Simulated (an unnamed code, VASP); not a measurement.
## Ag: VASP beside the unnamed code

```
Ag
1.0
     0.00000    1.94094    1.99202
     1.94094    0.00000    1.99202
     1.94094    1.94094    0.00000
Ag
1
Direct
  0.00000 0.00000 0.00000
```

Change from the starting cell: strain -0.050 along x and y, -0.025 along z, atoms carried along.

Alike in both runs: task single point; functional PBE; k mesh 20 × 20 × 20; occupations gaussian, width 0.15 eV; no spin polarisation.

|  | VASP | unnamed code |
| --- | --- | --- |
| version | VASP 6.6.1 | unnamed code |
| potentials or method | VASP PAW PBE potentials, release 64 (Ag) | scalar-relativistic, plane waves, PAW |
| plane-wave cutoff (eV) | 520 | 420 |
| valence electrons in the cell | 11 | 19 |

The unnamed code gave:

```
gap on the k mesh at the Fermi level (eV)                     : none
pressure (GPa)                                                : 26.0
traceless stress, the component that is largest in VASP (GPa) : -1.18
```

Q: Which values does VASP return?

A: gap on the k mesh at the Fermi level (eV): none; pressure (GPa): 25.6; traceless stress, the component that is largest in VASP (GPa): -1.17.

A gap of «none» marks a metal or a gap that the smearing closes. VASP's potentials hold 11 valence electrons a cell and the unnamed code's 19, so a difference there can come from the potentials and not from the codes.

Cost of the runs:

|  | VASP | unnamed code |
| --- | --- | --- |
| wall time | not given | 7.3 s |
| run on | 1 core | 1 thread |
| processor | Intel Xeon Platinum 8375C (Ice Lake) | Arm Neoverse V1 |
| launch command | `mpirun -np 1 vasp_std > vasp.out` | `dft run input.yaml --threads 1 --pin off --max-ram 2560MiB --backend cpu --events-out ev --progress --plain --runs-dir out` |

Each time is that of a single run on a host shared with other jobs, which can slow it. A run may also have computed things that aren't shown. The unnamed code was a development build.
